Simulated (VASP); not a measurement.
Write the native input for VASP 6.6.1 that does the following.

| Property | Result |
| --- | --- |
| Task | single point |
| Functional | PBEsol |
| Potentials or basis | VASP PAW PBE potentials, release 64 (Mg, Se) |
| Cutoff | 600 eV |
| k mesh | 6 × 6 × 4 |
| Occupations | gaussian, width 0.05 eV |
| Spin | no spin polarisation |
| Dipole correction | no |
| Further INCAR settings | ALGO = Normal; EDIFF = 1e-06; NBANDS = 16 |

The structure of MgSe lies in POSCAR:

```
MgSe
1.0
    4.2779144554      0.0000000000      0.0000000000
   -2.1389572277      3.7047825936      0.0000000000
    0.0000000000      0.0000000000      6.6008220047
Mg Se
2 2
Direct
    0.6666666667      0.3333333333      0.4681238471
    0.3333333333      0.6666666667      0.9681238471
    0.6666666667      0.3333333333      0.8773908112
    0.3333333333      0.6666666667      0.3773908112
```

This cell differs from its parent crystal: atoms shifted along a free coordinate, c/a of the conventional cell at fixed volume 1.5430.

One way to write it, as run:

INCAR

```
SYSTEM = MgSe
PREC = Accurate ; ENCUT = 600
EDIFF = 1E-6 ; ISMEAR = 0
SIGMA = 0.05 ; LREAL = .False.
LASPH = .True. ; NELM = 120
ALGO = Normal ; ISIF = 2
LWAVE = .False. ; LCHARG = .True.
GGA = PS ; LELF = .True.
LVHAR = .True. ; NBANDS = 16
GGA_COMPAT = .False.
```

KPOINTS

```
regular mesh
0
Gamma
  6 6 4
  0 0 0
```

Potentials or basis: VASP PAW PBE potentials, release 64 (Mg, Se).

Launch:

```sh
$ cat potpaw_PBE.64/Mg/POTCAR potpaw_PBE.64/Se/POTCAR > POTCAR
$ mpirun -np 1 vasp_std > vasp.out
```

Results of the run:

```yaml
Pressure: -0.1 GPa
Largest_force: 0.412 eV/Å
Band_gap_on_the_k_mesh: 2.16 eV
```

Caveat: the PAW data sets were made with another functional, which shifts forces and pressure a little.

Run time: 20 s on 1 thread of Intel(R) Xeon(R) 6975P-C (Granite Rapids) (shared host), peak memory 0.25 GiB.
